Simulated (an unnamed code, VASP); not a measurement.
Two plane-wave programs on Si

Contents of INCAR:

```
  PREC = Accurate
  ENCUT = 600
  EDIFF = 1E-6
  ISMEAR = 0
  SIGMA = 0.1
  LREAL = False
  LASPH = True
  NELM = 60
  ALGO = Fast
  ISIF = 3
  LWAVE = False
  LCHARG = False
  GGA = PE
  IBRION = 2
  NSW = 100
  EDIFFG = -0.01
```

KPOINTS

```
Automatic mesh
0
Gamma
  24 24 24
```

Contents of POSCAR:

```
Si
1.0
   -1.5720252728      1.7925412406      3.1081664462
    1.5720252728     -1.7925412406      3.1081664462
    1.5720252728      1.7925412406     -3.1081664462
Si
2
Direct
    0.8094182099      0.3094182099      0.5000000000
    0.1905817901      0.6905817901      0.5000000000
```

Input for the unnamed code:

```yaml
crystal:
  lattice:
    - [-1.5720252728, 1.7925412406, 3.1081664462]
    - [1.5720252728, -1.7925412406, 3.1081664462]
    - [1.5720252728, 1.7925412406, -3.1081664462]
  atoms:
    - { symbol: Si, position: [0.8094182099, 0.3094182099, 0.5] }
    - { symbol: Si, position: [0.1905817901, 0.6905817901, 0.5] }
basis:
  ecutwfc: 420
kpoints:
  mp_grid: { grid: [24, 24, 24] }
hamiltonian:
  xc: pbe
scf:
  occupations: { method: gaussian, width: 0.1 }
output:
  forces: true
  stress: true
  eigenvalues: true
  write_density: true
  write_potential: true
  elf: true
  volumetric_format: npy
relax:
  adjacent_minimum: "off"
  f_tol: 0.01
  max_steps: 80
  cell: { stress_tol: 0.05 }
```

Alike in both runs: task relaxation of cell and atoms; functional PBE; k mesh 24 × 24 × 24; occupations gaussian, width 0.1 eV; no spin polarisation.

|  | VASP | unnamed code |
| --- | --- | --- |
| version | VASP 6.6.1 | unnamed code |
| potentials or method | VASP PAW PBE potentials, release 64 (Si) | scalar-relativistic, plane waves, PAW |
| plane-wave cutoff (eV) | 600 | 420 |
| valence electrons in the cell | 8 | 8 |

VASP gave:

- gap on the k mesh at the Fermi level, each at its own relaxed structure (eV): none
- relaxed volume (Å³/atom): 17.60
- relaxed length of the cell vector where the two differ most in proportion (Å): 3.907

Problem. What did the unnamed code give for the same quantities?

Solution. gap on the k mesh at the Fermi level, each at its own relaxed structure (eV): none; relaxed volume (Å³/atom): 17.61; relaxed length of the cell vector where the two differ most in proportion (Å): 3.908.

A gap of «none» marks a metal or a gap that the smearing closes.

Cost of the runs:

- unnamed code: 9.1 min of wall time on 1 thread of an AMD EPYC (Zen 3), started by `dft run input.yaml --threads 1 --pin off --max-ram 2560MiB --backend cpu --events-out ev --progress --plain --runs-dir out`.

Each time is that of a single run on a shared host, so it is rough. The unnamed code's time covers its whole relaxation, of 6 steps. The unnamed code was a development build.
